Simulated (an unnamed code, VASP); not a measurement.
## Ti2C: VASP beside the unnamed code

POSCAR

```
Ti2C
1.0
    1.5389798837      0.8885304501      4.8208564604
   -1.5389798837      0.8885304501      4.8208564604
    0.0000000000     -1.7770609002      4.8208564604
Ti C
2 1
Direct
    0.2452135239      0.2452135239      0.2452135239
    0.7547864761      0.7547864761      0.7547864761
    0.5000000000      0.5000000000      0.5000000000
```

INCAR.step1

```
PREC     = Accurate       # precision mode
ENCUT    = 520            # plane-wave cutoff, eV
ISMEAR   = 0              # smearing method
SIGMA    = 0.15           # smearing width, eV
LREAL    = False          # projectors in reciprocal space
LASPH    = True           # aspherical terms in the spheres
NELM     = 80             # most SCF steps
NBANDS   = 21             # bands
GGA      = PE             # functional
ALGO     = Normal         # electronic algorithm
EDIFF    = 1E-4           # SCF threshold, eV
LWAVE    = True           # write WAVECAR
LCHARG   = False          # write CHGCAR
```

Contents of INCAR.step2:

```
PREC     = Accurate       # precision mode
ENCUT    = 520            # plane-wave cutoff, eV
EDIFF    = 1E-7           # SCF threshold, eV
ISMEAR   = 0              # smearing method
SIGMA    = 0.15           # smearing width, eV
LREAL    = False          # projectors in reciprocal space
LASPH    = True           # aspherical terms in the spheres
NELM     = 80             # most SCF steps
ALGO     = Normal         # electronic algorithm
ISIF     = 2              # what is computed and relaxed
LWAVE    = False          # write WAVECAR
LCHARG   = False          # write CHGCAR
METAGGA  = R2SCAN         # meta-GGA
LMIXTAU  = True         
NBANDS   = 21             # bands
ISTART   = 1
```

The input KPOINTS:

```
Automatic mesh
0
Gamma
  18 18 18
```

Input for the unnamed code:

```yaml
crystal:
  lattice:
    - [1.5389798837, 0.8885304501, 4.8208564604]
    - [-1.5389798837, 0.8885304501, 4.8208564604]
    - [0.0, -1.7770609002, 4.8208564604]
  atoms:
    - { symbol: Ti, position: [0.2452135239, 0.2452135239, 0.2452135239] }
    - { symbol: Ti, position: [0.7547864761, 0.7547864761, 0.7547864761] }
    - { symbol: C, position: [0.5, 0.5, 0.5] }
basis:
  ecutwfc: 500
kpoints:
  mp_grid: { grid: [18, 18, 18] }
hamiltonian:
  xc: r2scan
scf:
  occupations: { method: gaussian, width: 0.15 }
output:
  forces: true
  stress: true
  eigenvalues: true
```

Alike in both runs: task single point; functional r2SCAN; k mesh 18 × 18 × 18; occupations gaussian, width 0.15 eV; no spin polarisation.

|  | VASP | unnamed code |
| --- | --- | --- |
| version | VASP 6.6.1 | unnamed code |
| potentials or method | VASP PAW PBE potentials, release 64 (Ti_sv, C) | scalar-relativistic, plane waves, PAW |
| plane-wave cutoff (eV) | 520 | 500 |
| valence electrons in the cell | 28 | 28 |

The unnamed code gave:

```
gap on the k mesh at the Fermi level (eV) : none
pressure (GPa)                            : 0.1
rms of the force components (eV/Å)        : 0.001
```

Question: What did VASP give for the same quantities?

Answer: gap on the k mesh at the Fermi level (eV): none; pressure (GPa): 0.8; rms of the force components (eV/Å): 0.041.

VASP's potentials were made for PBE, not for r2SCAN. Atom by atom the forces differ by 0.040 eV/Å (rms over components). A gap of «none» marks a metal or a gap that the smearing closes.

How long it took:

|  | VASP | unnamed code |
| --- | --- | --- |
| wall time | not given | 42 s |
| run on | 1 core | 1 thread |
| processor | AMD EPYC 7R13 | Intel Xeon Platinum 8375C (Ice Lake) |
| launch command | `mpirun -np 1 vasp_std > vasp.out` | `dft run input.yaml --threads 1 --pin off --max-ram 2560MiB --backend cpu --events-out ev --progress --plain --runs-dir out` |

Each time is that of a single run on a host shared with other jobs, which can slow it. A run may also have computed things that aren't shown. The unnamed code was a development build. These times show the scale of the cost.
